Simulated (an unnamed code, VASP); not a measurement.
Na in VASP and in the unnamed code

INCAR

```
SYSTEM = Na
PREC = Accurate ; ENCUT = 600
EDIFF = 1E-6 ; ISMEAR = 0
SIGMA = 0.1 ; LREAL = .FALSE.
LASPH = .TRUE. ; NELM = 80
ALGO = Fast ; ISIF = 3
LWAVE = .FALSE. ; LCHARG = .FALSE.
GGA = PS ; IBRION = 2
NSW = 80 ; EDIFFG = -0.05
```

KPOINTS

```
regular mesh
0
G
  6 6 4
  0 0 0
```

File POSCAR:

```
Na
1.0
    2.9485558462      0.0000000000      0.0000000000
   -1.4742779231      2.5535242673      0.0000000000
    0.0000000000      0.0000000000      4.8154574171
Na
2
Direct
    0.3333333333      0.6666666667      0.2500000000
    0.6666666667      0.3333333333      0.7500000000
```

Input for the unnamed code:

```yaml
crystal:
  lattice:
    - [2.9485558462, 0.0, 0.0]
    - [-1.4742779231, 2.5535242673, 0.0]
    - [0.0, 0.0, 4.8154574171]
  atoms:
    - { symbol: Na, position: [0.3333333333, 0.6666666667, 0.25] }
    - { symbol: Na, position: [0.6666666667, 0.3333333333, 0.75] }
basis:
  ecutwfc: 420
kpoints:
  mp_grid: { grid: [6, 6, 4] }
hamiltonian:
  xc: pbesol
scf:
  occupations: { method: gaussian, width: 0.1 }
output:
  forces: true
  stress: true
  eigenvalues: true
relax:
  adjacent_minimum: "off"
  f_tol: 0.05
  max_steps: 60
  cell: { stress_tol: 0.5 }
```

Alike in both runs: task relaxation of cell and atoms; functional PBEsol; k mesh 6 × 6 × 4; occupations gaussian, width 0.1 eV; no spin polarisation.

|  | VASP | unnamed code |
| --- | --- | --- |
| version | VASP 6.6.1 | unnamed code |
| potentials or method | VASP PAW PBE potentials, release 64 (Na_pv), cutoff 600 eV | scalar-relativistic, plane waves, PAW |
| valence electrons in the cell | 14 | 18 |

The unnamed code gave:

* gap on the k mesh at the Fermi level, each at its own relaxed structure (eV): none
* relaxed volume (Å³/atom): 36.06
* relaxed cell length with the largest relative difference (Å): 5.980

Problem. Which values does VASP return?

Solution. gap on the k mesh at the Fermi level, each at its own relaxed structure (eV): none; relaxed volume (Å³/atom): 35.21; relaxed cell length with the largest relative difference (Å): 5.913.

VASP's potentials were made for PBE, not for PBEsol. A gap of «none» marks a metal or a gap that the smearing closes. VASP's potentials hold 14 valence electrons a cell and the unnamed code's 18, so a difference there can come from the potentials and not from the codes.

The k mesh is coarse, so the values compare programs but aren't converged. Noted on VASP's run: the volume moved by over 15 %.

Run times:

|  | VASP | unnamed code |
| --- | --- | --- |
| wall time | not given | 8.7 s |
| run on | 1 core | 1 thread |
| processor | AMD EPYC 9R45 (Zen 5) | AMD EPYC 7R43 (Zen 3) |
| launch command | `mpirun -np 1 vasp_std > vasp.out` | `dft run input.yaml --threads 1 --pin off --max-ram 2560MiB --backend cpu --events-out ev --progress --plain --runs-dir out` |

Each run was timed once on a shared host, so it is rough. The unnamed code's time covers its whole relaxation, of 9 steps. The unnamed code was a development build.
